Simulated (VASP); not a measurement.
Input of a VASP 6.6.1 run:

File INCAR:

```
PREC     = Accurate       # precision mode
ENCUT    = 500            # plane-wave cutoff, eV
EDIFF    = 1E-6           # SCF threshold, eV
ISMEAR   = -1             # smearing method
SIGMA    = 0.05           # smearing width, eV
LREAL    = False          # projectors in reciprocal space
LASPH    = True           # aspherical terms in the spheres
NELM     = 120            # most SCF steps
ALGO     = Normal         # electronic algorithm
ISIF     = 2              # what is computed and relaxed
LWAVE    = False          # write WAVECAR
LCHARG   = False          # write CHGCAR
NBANDS   = 16             # bands
GGA_COMPAT= False
```

Contents of KPOINTS:

```
Automatic mesh
0
Gamma
  8 8 11
```

Contents of POSCAR:

```
S
1.0
    4.4388829680      0.0000000000      0.0000000000
   -2.2194414840      3.8441854147      0.0000000000
    0.0000000000      0.0000000000      2.3444626736
S
3
Direct
    0.0000000000      0.0000000000      0.0000000000
    0.3333333333      0.6666666667      0.5000000000
    0.6666666667      0.3333333333      0.5000000000
```

Potentials or basis: VASP PAW LDA potentials, release 64 (S).

Run with:

```bash
$ cat potpaw_LDA.64/S/POTCAR > POTCAR
$ mpirun -np 1 vasp_std > vasp.out
```

Q: Predict the pressure.

A: 14.9 GPa.

Q: Estimate the band gap on the k mesh.

A: Zero (bands 9 and 10 overlap by 6.10 eV).

Stress tensor (GPa, compression positive):
```
14.96  0.00  0.00
 0.00 14.96  0.00
 0.00  0.00 14.64
```

Caveat: the cell stands under pressure.

The LDA single point behind this (3 atoms in its input) took 23 s of wall time on one MPI rank of AMD EPYC 7R43 (Zen 3). The host was shared, so the time is rough.
